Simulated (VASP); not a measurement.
# CmAs (Fm-3m) in VASP: a series of runs

Runs on CmAs. Level: PBE. Tasks: single point.

Program: VASP 6.6.1. These are calculated values, not measurements. Logs are shortened: lines on timing, memory, paths and dates and some standing lists are left out, and cuts for length are marked.

**1. The cell of the first run**

Symmetry: Fm-3m, No. 225, cubic system. Conventional cell: a = 5.901 Å, b = 5.901 Å, c = 5.901 Å, α = 90.00°, β = 90.00°, γ = 90.00°. Cm (site symmetry m-3m) has 6 As at 2.95 Å within 3.9 Å. Within 3.9 Å of As (site symmetry m-3m) lie 6 Cm at 2.95 Å.

**2. Single point, PBE, collinear spin**

INCAR reads:

```
PREC     = Accurate       # precision mode
ENCUT    = 460            # plane-wave cutoff, eV
EDIFF    = 1E-6           # SCF threshold, eV
ISMEAR   = 0              # smearing method
SIGMA    = 0.05           # smearing width, eV
LREAL    = F              # projectors in reciprocal space
LASPH    = T              # aspherical terms in the spheres
NELM     = 100            # most SCF steps
ALGO     = Normal         # electronic algorithm
ISIF     = 2              # what is computed and relaxed
LWAVE    = F              # write WAVECAR
LCHARG   = F              # write CHGCAR
ISPIN    = 2              # spin polarisation
MAGMOM   = 7 0            # initial moments
LORBIT   = 11             # projections on sites
LMAXMIX  = 6              # l up to which the mixer works
GGA      = PE             # functional
NBANDS   = 22             # bands
ADDGRID  = F
```

KPOINTS reads:

```
regular mesh
0
Gamma
  3 3 3
```

POSCAR reads:

```
CmAs
1.0
    0.0000000000      2.9505000000      2.9505000000
    2.9505000000      0.0000000000      2.9505000000
    2.9505000000      2.9505000000      0.0000000000
Cm As
1 1
Direct
    0.5000000000      0.5000000000      0.5000000000
    0.0000000000      0.0000000000      0.0000000000
```

Potentials or basis: VASP PAW PBE potentials, release 64 (Cm, As).

Started as:

```
cat potpaw_PBE.64/Cm/POTCAR potpaw_PBE.64/As/POTCAR > POTCAR
mpirun -np 1 vasp_std > vasp.out
```

OUTCAR:

```text
PREC = Accurate
   ENCUT = 460
   EDIFF = 1E-6
   ISMEAR = 0
   LREAL = F
   LASPH = T
   NELM = 100
   ISIF = 2
   ISPIN = 2
   LORBIT = 11
   GGA = PE

 Found      4 irreducible k-points:

 Following reciprocal coordinates:
            Coordinates               Weight
  0.000000  0.000000  0.000000      1.000000
  0.333333  0.000000  0.000000      8.000000
  0.333333  0.333333  0.000000      6.000000
 -0.333333  0.333333  0.000000     12.000000
   k-points           NKPTS =      4   k-points in BZ     NKDIM =      4   number of bands    NBANDS=     22
   number of dos      NEDOS =    301   number of ions     NIONS =      2
   total plane-waves  NPLWV =  27000
   dimension x,y,z NGX =    30 NGY =   30 NGZ =   30
   dimension x,y,z NGXF=    60 NGYF=   60 NGZF=   60
   ions per type =               1   1
   NGX,Y,Z   is equivalent  to a cutoff of  11.95, 11.95, 11.95 a.u.
   NGXF,Y,Z  is equivalent  to a cutoff of  23.91, 23.91, 23.91 a.u.
 SYSTEM =  unknown system
   PREC   = accura    normal or accurate (medium, high low for compatibility)
   ISTART =      0    job   : 0-new  1-cont  2-samecut
   ICHARG =      2    charge: 1-file 2-atom 10-const
   ISPIN  =      2    spin polarized calculation?
   LNONCOLLINEAR =      F non collinear calculations
   LSORBIT =      F    spin-orbit coupling
   LASPH  =      T    aspherical Exc in radial PAW
   ENCUT  =  460.0 eV  33.81 Ry    5.81 a.u.   7.30  7.30  7.30*2*pi/ulx,y,z
   NELM   =    100;   NELMIN=  2; NELMDL= -5     # of ELM steps
   EDIFF  = 0.1E-05   stopping-criterion for ELM
   LREAL  =      F    real-space projection
   EDIFFG = 0.1E-04   stopping-criterion for IOM
   NSW    =      0    number of steps for IOM
   IBRION =     -1    ionic relax: 0-MD 1-quasi-New 2-CG
   NFREE  =      0    steps in history (QN), initial steepest desc. (CG)
   ISIF   =      2    stress and relaxation
   ISYM   =      2    0-nonsym 1-usesym 2-fastsym
   POTIM  = 0.5000    time-step for ionic-motion
   TEBEG  =    0.0;   TEEND  =   0.0 temperature during run
   PSTRESS=    0.0 pullay stress
   NELECT =      23.0000    total number of electrons
   NUPDOWN=      -1.0000    fix difference up-down
   EMIN   =  10.00;   EMAX   =-10.00  energy-range for DOS
   EFERMI =   0.00;   METHOD = LEGACY
   ISMEAR =     0;   SIGMA  =   0.05  broadening in eV -4-tet -1-fermi 0-gaus
   EFERMI_NEDOS =   21; number of points for ismear=-14 and -15
   IALGO  =     38    algorithm
   IMIX   =      4    mixing-type and parameters
     AMIX     =   0.40;   BMIX     =  1.00
     AMIX_MAG =   1.60;   BMIX_MAG =  1.00
  volume/ion in A,a.u.               =      25.69       173.33
  Fermi-wavevector in a.u.,A,eV,Ry     =   1.252406  2.366704 21.341023  1.568521
  Thomas-Fermi vector in A             =   2.386308
   LORBIT       =     11    0 simple, 1 ext, 2 COOP (PROOUT), +10 PAW based schemes
   GGA     = PE    functional components
   LHFCALC =     F    Hartree Fock is set to
   AEXX    =    0.0000 exact exchange contribution
   IVDW    =     0    specifies the selected vdW correction
   LEPSILON=     F    determine dielectric tensor
   LRPA    =     F    only Hartree local field effects (RPA)
 spin polarized calculation
 Gauss-broadening in eV      SIGMA  =   0.05
  energy-cutoff  :      460.00
  volume of cell :       51.37
 maximum number of plane-waves:      1150
 NGX is ok and might be reduce to    30
   NGX = 15   NGY = 15   NGZ = 15

 number of electron      23.0000002 magnetization       7.0002738

 Free energy of the ion-electron system (eV)
  ---------------------------------------------------
  ext. energy  EPLUGINS =         0.00000000
  ---------------------------------------------------
  free energy    TOTEN  =       -24.91794110 eV

  energy without entropy =      -24.91294772  energy(sigma->0) =      -24.91544441

 E-fermi :   7.4051     XC(G=0): -10.5244

 val. band max:        7.3812661587   @ k =   0.3333   0.3333   0.0000
 cond. band min:       7.6692152819   @ k =   0.3333   0.3333   0.0000
 fundamental gap:      0.2879491233
 Fermi energy:         7.4051129084

 spin component 1

 k-point     1 :       0.0000    0.0000    0.0000
  band No.  band energies     occupation
      1     -44.3173      1.00000
      2     -14.0529      1.00000
      3     -14.0529      1.00000
      4     -14.0529      1.00000
      5      -3.6910      1.00000
      6       4.4772      1.00000
[... 14 lines left out ...]
     21       9.9348      0.00000
     22      15.1915      0.00000

 k-point     2 :       0.3333    0.0000    0.0000
  band No.  band energies     occupation
      1     -44.3130      1.00000
      2     -14.3084      1.00000
      3     -14.0726      1.00000
      4     -14.0726      1.00000
      5      -2.4648      1.00000
      6       3.3308      1.00000
[... 14 lines left out ...]
     21      14.2058      0.00000
     22      16.4381      0.00000

 k-point     3 :       0.3333    0.3333    0.0000
  band No.  band energies     occupation
      1     -44.3115      1.00000
      2     -14.2640      1.00000
      3     -14.1331      1.00000
      4     -14.1331      1.00000
      5      -2.7233      1.00000
      6       4.1635      1.00000
[... 14 lines left out ...]
     21      14.3712      0.00000
     22      17.9212      0.00000

 k-point     4 :      -0.3333    0.3333    0.0000
  band No.  band energies     occupation
      1     -44.3101      1.00000
      2     -14.2699      1.00000
      3     -14.2431      1.00000
      4     -14.1131      1.00000
      5      -2.2673      1.00000
      6       3.7513      1.00000
[... 14 lines left out ...]
     21      14.5958      0.00000
     22      16.6788      0.00000
 Fermi energy:         7.4051129084

 spin component 2

 k-point     1 :       0.0000    0.0000    0.0000
  band No.  band energies     occupation
      1     -40.6231      1.00000
      2     -11.3363      1.00000
      3     -11.3363      1.00000
      4     -11.3363      1.00000
      5      -3.6322      1.00000
      6       6.7365      1.00000
[... 14 lines left out ...]
     21      10.6376      0.00000
     22      16.1878      0.00000

 k-point     2 :       0.3333    0.0000    0.0000
  band No.  band energies     occupation
      1     -40.6172      1.00000
      2     -11.7128      1.00000
      3     -11.3590      1.00000
      4     -11.3590      1.00000
      5      -2.3636      1.00000
      6       3.8671      1.00000
[... 14 lines left out ...]
     21      15.1179      0.00000
     22      17.3832      0.00000

 k-point     3 :       0.3333    0.3333    0.0000
  band No.  band energies     occupation
      1     -40.6152      1.00000
      2     -11.6318      1.00000
      3     -11.4439      1.00000
      4     -11.4439      1.00000
      5      -2.7105      1.00000
      6       4.6469      1.00000
[... 14 lines left out ...]
     21      15.5277      0.00000
     22      18.6565      0.00000

 k-point     4 :      -0.3333    0.3333    0.0000
  band No.  band energies     occupation
      1     -40.6132      1.00000
      2     -11.6490      1.00000
      3     -11.5927      1.00000
      4     -11.4136      1.00000
      5      -2.2584      1.00000
      6       4.2687      1.00000
[... 14 lines left out ...]
     21      15.5840      0.00000
     22      17.6864      0.00000

------------------------ aborting loop because EDIFF is reached ----------------------------------------

  FORCE on cell =-STRESS in cart. coord.  units (eV):
  Direction    XX          YY          ZZ          XY          YZ          ZX
  --------------------------------------------------------------------------------------
  -------------------------------------------------------------------------------------
  Total        0.1475706      0.1475706      0.1475706      0.0000000      0.0000000     -0.0000000
  in kB        4.6024979      4.6024979      4.6024979      0.0000000      0.0000000     -0.0000000
  external PRESSURE =       4.6024979 kB  Pullay stress =       0.0000000 kB

 VOLUME and BASIS-vectors are now :
 -----------------------------------------------------------------------------
  energy-cutoff  :      460.00
  volume of cell :       51.37
      direct lattice vectors                 reciprocal lattice vectors
     0.000000000  2.950500000  2.950500000    -0.169462803  0.169462803  0.169462803
     2.950500000  0.000000000  2.950500000     0.169462803 -0.169462803  0.169462803
     2.950500000  2.950500000  0.000000000     0.169462803  0.169462803 -0.169462803

 POSITION                                       TOTAL-FORCE (eV/Angst)
 -----------------------------------------------------------------------------------
      2.95050      2.95050      2.95050        -0.000000      0.000000      0.000000
      0.00000      0.00000      0.00000         0.000000     -0.000000     -0.000000
 -----------------------------------------------------------------------------------
    total drift:                                0.000000     -0.000000      0.000000

  FREE ENERGIE OF THE ION-ELECTRON SYSTEM (eV)
  ---------------------------------------------------
  free  energy   TOTEN  =       -24.9179411008 eV

  energy  without entropy=      -24.9129477237  energy(sigma->0) =      -24.91544441

 total charge

# of ion       s       p       d       f       tot
--------------------------------------------------
    1        2.150   6.267   0.738   7.000  16.154
    2        1.204   1.645   0.019   0.000   2.868
--------------------------------------------------
tot          3.354   7.913   0.756   7.000  19.023

 magnetization (x)

# of ion       s       p       d       f       tot
--------------------------------------------------
    1        0.018  -0.102   0.202   6.617   6.734
    2       -0.013  -0.111   0.012   0.000  -0.113
--------------------------------------------------
tot          0.005  -0.214   0.214   6.617   6.621
```

Run time: 35 s. Hardware: 1 thread of AMD EPYC 7R13 (Zen 3), shared host; peak memory 0.18 GiB.

No test shows these settings to be converged.

What came out:

```
Free energy                                           : -24.9179 eV
Pressure                                              : 0.5 GPa
Band gap on the k mesh                                : zero (filled and empty bands overlap)
Net moment                                            : 7.00 μB per cell
Site moments                                          : Cm +6.73; As -0.11 μB
Valence electrons inside the program's atomic spheres : Cm 16.15; As 2.87
```

Caveat: the k points lie up to 0.61 Å⁻¹ apart, too coarse for converged energies and pressures of a metal; the magnetic or orbital state may not be the lowest; spin-orbit coupling is left out, which moves the levels of the heavy elements.

**3. Single point, PBE, collinear spin**

INCAR, as its differences from that of step 2:

```diff
@@ -1,3 +1,3 @@
 PREC     = Accurate       # precision mode
-ENCUT    = 460            # plane-wave cutoff, eV
+ENCUT    = 520            # plane-wave cutoff, eV
 EDIFF    = 1E-6           # SCF threshold, eV
```

KPOINTS is that of step 2.

POSCAR is that of step 2.

Potentials or basis: VASP PAW PBE potentials, release 64 (Cm, As).

Started as:

```
cat potpaw_PBE.64/Cm/POTCAR potpaw_PBE.64/As/POTCAR > POTCAR
mpirun -np 1 vasp_std > vasp.out
```

Wall time 57 s (1 thread of AMD EPYC 7R13 (Zen 3), shared host); peak memory 0.19 GiB.

These settings weren't tested for convergence.

What came out:

- Free energy: -24.9198 eV
- Pressure: 0.4 GPa
- Band gap on the k mesh: zero (filled and empty bands overlap)
- Net moment: 7.00 μB per cell
- Site moments: Cm +6.73; As -0.11 μB
- Valence electrons inside the program's atomic spheres: Cm 16.15; As 2.87

Caveat: the k points lie up to 0.61 Å⁻¹ apart, too coarse for converged energies and pressures of a metal; the magnetic or orbital state may not be the lowest; spin-orbit coupling is left out, which moves the levels of the heavy elements.

**4. Single point, PBE, collinear spin**

INCAR, as its differences from that of step 3:

```diff
@@ -1,3 +1,3 @@
 PREC     = Accurate       # precision mode
-ENCUT    = 520            # plane-wave cutoff, eV
+ENCUT    = 650            # plane-wave cutoff, eV
 EDIFF    = 1E-6           # SCF threshold, eV
```

KPOINTS is that of step 3.

POSCAR is that of step 3.

Started as:

```
cat potpaw_PBE.64/Cm/POTCAR potpaw_PBE.64/As/POTCAR > POTCAR
mpirun -np 1 vasp_std > vasp.out
```

Wall time 65 s (1 thread of AMD EPYC 7R13 (Zen 3), shared host); peak memory 0.23 GiB.

No test shows these settings to be converged.

What came out:

- Free energy: -24.9210 eV
- Pressure: 0.5 GPa
- Band gap on the k mesh: zero (filled and empty bands overlap)
- Net moment: 7.00 μB per cell
- Site moments: Cm +6.73; As -0.11 μB
- Valence electrons inside the program's atomic spheres: Cm 16.15; As 2.87

Caveat: the k points lie up to 0.61 Å⁻¹ apart, too coarse for converged energies and pressures of a metal; the magnetic or orbital state may not be the lowest; spin-orbit coupling is left out, which moves the levels of the heavy elements.

**5. Single point, PBE, collinear spin**

INCAR, as its differences from that of step 4:

```diff
@@ -1,3 +1,3 @@
 PREC     = Accurate       # precision mode
-ENCUT    = 650            # plane-wave cutoff, eV
+ENCUT    = 280            # plane-wave cutoff, eV
 EDIFF    = 1E-6           # SCF threshold, eV
```

KPOINTS reads:

```
regular mesh
0
Gamma
  5 5 5
```

POSCAR is that of step 4.

Started as:

```
cat potpaw_PBE.64/Cm/POTCAR potpaw_PBE.64/As/POTCAR > POTCAR
mpirun -np 1 vasp_std > vasp.out
```

It took 31 s on 1 thread of AMD EPYC 7R13 (Zen 3), shared host; peak memory 0.13 GiB.

No test shows these settings to be converged.

Results:

```yaml
Free_energy: -25.0090 eV
Net_moment: 6.91 μB per cell
Site_moments: Cm +6.70; As -0.09 μB
Valence_electrons_inside_the_program's_atomic_spheres: Cm 16.16; As 2.87
```

Caveat: the k points lie up to 0.37 Å⁻¹ apart; the cutoff is under 1.25 times the usual one of these potentials, so pressure, stress and relaxed cells hold a basis-set (Pulay) error; the magnetic or orbital state may not be the lowest; spin-orbit coupling is left out, which moves the levels of the heavy elements.

**6. Single point, PBE, collinear spin**

INCAR, as its differences from that of step 5:

```diff
@@ -1,3 +1,3 @@
 PREC     = Accurate       # precision mode
-ENCUT    = 280            # plane-wave cutoff, eV
+ENCUT    = 340            # plane-wave cutoff, eV
 EDIFF    = 1E-6           # SCF threshold, eV
```

KPOINTS is that of step 5.

POSCAR is that of step 5.

Potentials or basis: VASP PAW PBE potentials, release 64 (Cm, As).

Started as:

```
cat potpaw_PBE.64/Cm/POTCAR potpaw_PBE.64/As/POTCAR > POTCAR
mpirun -np 1 vasp_std > vasp.out
```

Run time: 58 s. Hardware: 1 thread of AMD EPYC 7R13 (Zen 3), shared host; peak memory 0.16 GiB.

These settings weren't tested for convergence.

Results:

* Free energy: -25.0415 eV
* Pressure: 0.2 GPa
* Net moment: 6.91 μB per cell
* Site moments: Cm +6.71; As -0.09 μB
* Valence electrons inside the program's atomic spheres: Cm 16.15; As 2.87

Caveat: the k points lie up to 0.37 Å⁻¹ apart; the magnetic or orbital state may not be the lowest; spin-orbit coupling is left out, which moves the levels of the heavy elements.

**7. The reference run**

An earlier run on the cell of the first run above: functional PBE; potentials or basis VASP PAW PBE potentials, release 64 (Cm, As); cutoff 520 eV; k mesh 8 × 8 × 8; occupations fermi-dirac, width 0.05 eV; collinear spin; starting moments [7.0, 0.0] μB.

* Pressure: 0.6 GPa
* Band gap on the k mesh: zero (filled and empty bands overlap)
* Net moment: 6.97 μB per cell
* Site moments: Cm +6.74; As -0.09 μB
* Valence electrons inside the program's atomic spheres: Cm 16.14; As 2.87

The gap in the log of VASP goes by the Fermi energy; the results here count the filled bands.